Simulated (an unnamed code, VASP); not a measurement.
## Two plane-wave programs on BN

File INCAR:

```
SYSTEM = BN
ALGO = Normal
DIPOL = 0.5 0.5 0.500
EDIFF = 1E-6
ENCUT = 520
GGA_COMPAT = .False.
IDIPOL = 3
ISIF = 2
ISMEAR = 0
LASPH = .True.
LCHARG = .False.
LDIPOL = .True.
LREAL = .False.
LWAVE = .False.
NBANDS = 11
NELM = 120
NELMDL = -8
PREC = Accurate
SIGMA = 0.02
```

File KPOINTS:

```
k-points
0
Gamma
  12 12 1
  0 0 0
```

POSCAR

```
BN
1.0
    2.3490000000      0.0000000000      0.0000000000
   -1.1745000000      2.0342936735      0.0000000000
    0.0000000000      0.0000000000     28.0000000000
B N
1 1
Direct
    0.3333333333      0.6666666667      0.5025535714
    0.6666666667      0.3333333333      0.4974464286
```

Input for the unnamed code:

```yaml
crystal:
  lattice:
    - [2.349, 0.0, 0.0]
    - [-1.1745, 2.0342936735, 0.0]
    - [0.0, 0.0, 28.0]
  atoms:
    - { symbol: B, position: [0.3333333333, 0.6666666667, 0.5025535714] }
    - { symbol: "N", position: [0.6666666667, 0.3333333333, 0.4974464286] }
  periodic: [true, true, false]
basis:
  ecutwfc: 420
kpoints:
  mp_grid: { grid: [12, 12, 1] }
hamiltonian:
  xc: lda
scf:
  occupations: { method: gaussian, width: 0.02 }
output:
  forces: true
  stress: true
  eigenvalues: true
```

Alike in both runs: task single point; functional LDA; k mesh 12 × 12 × 1; occupations gaussian, width 0.02 eV; no spin polarisation.

|  | VASP | unnamed code |
| --- | --- | --- |
| version | VASP 6.6.1 | unnamed code |
| potentials or method | VASP PAW LDA potentials, release 64 (B, N), cutoff 520 eV | scalar-relativistic, plane waves, PAW |
| valence electrons in the cell | 8 | 8 |

|  | VASP | unnamed code | unnamed code less VASP |
| --- | --- | --- | --- |
| gap on the k mesh at the Fermi level (eV) | 4.08 | 4.10 | +0.015 |
| least direct gap on the mesh (eV) | 4.90 | 4.91 | +0.014 |
| rms of the force components (eV/Å) | 1.090 | 1.088 | -0.0022 |

LDA's correlation is that of Perdew and Zunger in VASP and of Perdew and Wang (1992) in the unnamed code. Atom by atom the forces differ by 0.002 eV/Å (rms over components).

Time and hardware:

|  | unnamed code | VASP |
| --- | --- | --- |
| wall time | 2 s | not given |
| run on | 1 thread | 1 core |
| processor | Intel Xeon 6975P-C (Granite Rapids) | Intel Xeon Platinum 8488C (Sapphire Rapids) |
| launch command | `dft run input.yaml --threads 1 --pin off --max-ram 3072MiB --backend cpu --events-out ev --progress --plain --runs-dir out` | `mpirun -np 1 vasp_std > vasp.out` |

Each time is that of a single run on a shared host, so it is rough. A time includes anything else that the run computed. The unnamed code was a development build. These times show the scale of the cost.
